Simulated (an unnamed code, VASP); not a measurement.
## Two plane-wave programs on TiO

```
Ti O
1.0
     3.00939    0.00000    0.00000
     0.00000    3.00939    0.00000
     0.00000    0.00000    3.68042
Ti O
1 1
Cartesian
  0.0000 0.0000 0.0000
  0.0000 0.0000 1.8402
```

Alike in both runs: task relaxation of cell and atoms; functional PBEsol; dispersion D3(BJ); k mesh 9 × 9 × 7; occupations fermi-dirac, width 0.05 eV; no spin polarisation.

|  | VASP | unnamed code |
| --- | --- | --- |
| version | VASP 6.6.1 | unnamed code |
| potentials or method | VASP PAW PBE potentials, release 64 (Ti_sv, O) | unnamed-code PAW |
| plane-wave cutoff (eV) | 600 | 420 |
| valence electrons in the cell | 18 | 18 |

|  | VASP | unnamed code | unnamed code less VASP |
| --- | --- | --- | --- |
| gap on the k mesh at the Fermi level, each at its own relaxed structure (eV) | none | none | - |
| relaxed volume (Å³/atom) | 15.17 | 15.24 | +0.067 |
| relaxed length of the cell vector where the two differ most in proportion (Å) | 2.885 | 2.892 | +0.0073 |

VASP's potentials were made for PBE, not for PBEsol. A gap of «none» marks a metal or a gap that the smearing closes.

Noted on the unnamed code's run: the plane-wave basis is chosen anew once the cell has moved, so the energies of steps on either side of that aren't comparable.

Cost of the runs:

- unnamed code: 8.6 s of wall time on 2 threads of an Intel Xeon at 2.7 GHz, started by `dft run input.yaml --threads 2 --pin off --max-ram 5632MiB --backend cpu --events-out ev --progress --plain --runs-dir out`.

Each time is that of a single run on a host shared with other jobs, which can slow it. The unnamed code's time covers its whole relaxation, of 7 steps. The unnamed code was a development build.
